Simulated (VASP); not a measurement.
Write the native input for VASP 6.6.1 that does the following.

```yaml
Task: relaxation of cell and atoms
Functional: PBE
Potentials_or_basis: VASP PAW PBE potentials, release 64 (Ag)
Cutoff: 600 eV
k_mesh: 12 × 12 × 2
Occupations: gaussian, width 0.1 eV
Spin: no spin polarisation
Dipole_correction: no
Further_INCAR_settings: ALGO = Normal; EDIFF = 1e-06; IBRION = 2; EDIFFG = -0.05; NSW = 80; ISIF = 3
```

The structure of Ag lies in POSCAR:

```
Ag
1.0
    2.7357239291      0.0000000000      0.0000000000
   -1.3678619646      2.3692064203      0.0000000000
    0.0000000000      0.0000000000      8.9376459195
Ag
4
Direct
    0.0000000000      0.0000000000      0.0000000000
    0.3333333333      0.6666666667      0.2500000000
    0.0000000000      0.0000000000      0.5000000000
    0.6666666667      0.3333333333      0.7500000000
```

This isn't the form of Ag at room conditions, which is fcc.

These files were run (other wordings do the same):

INCAR

```
SYSTEM = Ag
PREC = Accurate
ENCUT = 600
EDIFF = 1E-6
ISMEAR = 0
SIGMA = 0.1
LREAL = .FALSE.
LASPH = .TRUE.
NELM = 80
ALGO = Normal
ISIF = 3
LWAVE = .FALSE.
LCHARG = .FALSE.
GGA = PE
IBRION = 2
NSW = 80
EDIFFG = -0.05
```

KPOINTS

```
regular mesh
0
G
  12 12 2
  0 0 0
```

Potentials or basis: VASP PAW PBE potentials, release 64 (Ag).

The run is started by

```sh
$ cat potpaw_PBE.64/Ag/POTCAR > POTCAR
$ mpirun -np 1 vasp_std > vasp.out
```

Results of the run:

| Property | Result |
| --- | --- |
| Relaxed volume | 17.89 Å³/atom |
| Relaxed cell | a = 2.937 Å, b = 2.937 Å, c = 9.580 Å, α = 90.00°, β = 90.00°, γ = 120.00° |
| Space group after relaxing (to 0.1 Å) | P6_3/mmc (No. 194) |
| Energy gained by relaxing | 288.7 meV/atom |
| Ionic steps | 4 |
| Pressure after relaxing | 0.0 GPa |
| Band gap on the k mesh | zero (bands 22 and 23 overlap by 6.32 eV) |

Caveat: the volume moved by over 15 % at a fixed basis, so the end points are rough.

Wall time 2.2 min on 1 thread of AMD EPYC 9R45 96-Core Processor (Zen 5) (shared host), peak memory 0.2 GiB.
